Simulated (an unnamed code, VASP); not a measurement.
# Ti in VASP and in the unnamed code

```
Ti
1.0
    -1.63273    1.63273    1.63273
     1.63273   -1.63273    1.63273
     1.63273    1.63273   -1.63273
Ti
1
Direct
  0.00000 0.00000 0.00000
```

Alike in both runs: functional PBE; k mesh 20 × 20 × 20; occupations fermi-dirac, width 0.15 eV; no spin polarisation.

The unnamed code relaxed the structure, and its values are those at the end. VASP's run is a single point on that final structure, the one shown.

|  | VASP | unnamed code |
| --- | --- | --- |
| version | VASP 6.6.1 | unnamed code |
| potentials or method | VASP PAW PBE potentials, release 64 (Ti_sv) | scalar-relativistic, plane waves, PAW |
| plane-wave cutoff (eV) | 520 | 420 |
| valence electrons in the cell | 12 | 12 |

```tsv
	VASP	unnamed code	unnamed code less VASP
gap on the k mesh at the Fermi level (eV)	none	none	-
pressure (GPa)	-0.2	0.0	+0.24
```

A gap of «none» marks a metal or a gap that the smearing closes. With one functional, cell and mesh, what is left measures potentials, basis and numerics.

How long it took:

|  | VASP | unnamed code |
| --- | --- | --- |
| wall time | not given | 12 s |
| run on | 1 core | 1 thread |
| processor | Intel Xeon Platinum 8375C (Ice Lake) | Intel Xeon Platinum 8259CL (Skylake/Cascade Lake) |
| launch command | `mpirun -np 1 vasp_std > vasp.out` | `dft run input.yaml --threads 1 --pin off --max-ram 3072MiB --backend cpu --events-out ev --progress --plain --runs-dir out` |

Each time is that of a single run on a shared host, so it is rough. The unnamed code's time covers its whole relaxation, of 4 steps. The unnamed code was a development build. These times show the scale of the cost.
